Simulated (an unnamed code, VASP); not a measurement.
**Os: VASP beside the unnamed code**

```xyz
4
Lattice="2.7788 0.0000 0.0000 -1.3894 2.4065 0.0000 0.0000 0.0000 8.9200" Properties=species:S:1:pos:R:3 pbc="T T T"
Os    1.3894    2.4065    0.0000
Os    2.7788    0.0000    4.4600
Os    0.0000    1.6043    2.2300
Os    1.3894    0.8022    6.6900
```

Alike in both runs: task single point; functional PBE; k mesh 15 × 15 × 4; occupations fermi-dirac, width 0.1 eV; no spin polarisation.

|  | VASP | unnamed code |
| --- | --- | --- |
| version | VASP 6.6.1 | unnamed code |
| potentials or method | VASP PAW PBE potentials, release 64 (Os) | plane waves (420 eV) with PAW, scalar-relativistic |
| plane-wave cutoff (eV) | 520 | 420 |
| valence electrons in the cell | 32 | 64 |

The unnamed code gave:

```
pressure (GPa)                                                : -14.1
traceless stress, the component that is largest in VASP (GPa) : 0.58
```

**Question.** Which values does VASP return?

**Answer.** Pressure (GPa): -14.5; traceless stress, the component that is largest in VASP (GPa): 0.55.

With one functional, cell and mesh, what is left measures potentials, basis and numerics. VASP's potentials hold 32 valence electrons a cell and the unnamed code's 64, so a difference there can come from the potentials and not from the codes.

Spin-orbit coupling is off throughout.
